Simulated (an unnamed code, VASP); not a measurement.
## One calculation of CoO, two programs

The input INCAR:

```
ALGO = Normal
EDIFF = 1E-6
ENCUT = 700
GGA = PS
GGA_COMPAT = False
ISIF = 2
ISMEAR = 0
ISPIN = 2
LASPH = True
LCHARG = False
LDAU = True
LDAUJ = 0 0
LDAUL = 2 -1
LDAUPRINT = 1
LDAUTYPE = 2
LDAUU = 5 0
LMAXMIX = 4
LORBIT = 11
LREAL = False
LWAVE = False
MAGMOM = 3 0
NBANDS = 22
NELM = 200
PREC = Accurate
SIGMA = 0.05
```

KPOINTS

```
k-points
0
Gamma
  16 16 16
```

POSCAR

```
CoO
1.0
    0.0000000000      2.1744804960      2.1744804960
    2.1744804960      0.0000000000      2.1744804960
    2.1744804960      2.1744804960      0.0000000000
Co O
1 1
Direct
    0.0000000000      0.0000000000      0.0000000000
    0.2500000000      0.2500000000      0.2500000000
```

Input for the unnamed code:

```yaml
crystal:
  lattice:
    - [0.0, 2.174480496, 2.174480496]
    - [2.174480496, 0.0, 2.174480496]
    - [2.174480496, 2.174480496, 0.0]
  atoms:
    - { symbol: Co, position: [0.0, 0.0, 0.0], spin: 3.0 }
    - { symbol: O, position: [0.25, 0.25, 0.25] }
basis:
  ecutwfc: 420
kpoints:
  mp_grid: { grid: [16, 16, 16] }
hamiltonian:
  xc: pbesol
  hubbard: { sites: [{ species: Co, l: d, u_eff: 5.0 }] }
scf:
  occupations: { method: gaussian, width: 0.05 }
output:
  forces: true
  stress: true
  eigenvalues: true
  populations: true
magnetization:
  spin_polarized: true
```

Alike in both runs: task single point; functional PBEsol; k mesh 16 × 16 × 16; occupations gaussian, width 0.05 eV; collinear spin; Hubbard terms Co d U = 5.0 eV.

```csv
,VASP,unnamed code
version,VASP 6.6.1,unnamed code
potentials or method,"VASP PAW PBE potentials, release 64 (Co_sv, O)","scalar-relativistic, plane waves, PAW"
plane-wave cutoff (eV),700,420
valence electrons in the cell,23,23
```

VASP gave:

```
gap on the k mesh at the Fermi level (eV)                     : 0.43
least direct gap on the mesh (eV)                             : 0.43
net moment per atom (μB)                                      : 1.50
size of the moment on the site where the two differ most (μB) : 2.62
```

**Question.** Estimate the unnamed code's values.

**Answer.** gap on the k mesh at the Fermi level (eV): 0.43; least direct gap on the mesh (eV): 0.43; net moment per atom (μB): 1.50; size of the moment on the site where the two differ most (μB): 2.40.

VASP's potentials were made for PBE, not for PBEsol. Site moments also hang on the region over which each program counts them. The programs project onto different local orbitals, so the same U acts differently, and such runs can settle in different states.

Time and hardware:

- unnamed code: 90 s of wall time on 1 thread of an Intel Xeon at 2.7 GHz, started by `dft run input.yaml --threads 1 --pin off --max-ram 2560MiB --backend cpu --events-out ev --progress --plain --runs-dir out`.

Each time is that of a single run on a host shared with other jobs, which can slow it. A time includes anything else that the run computed. The unnamed code was a development build.
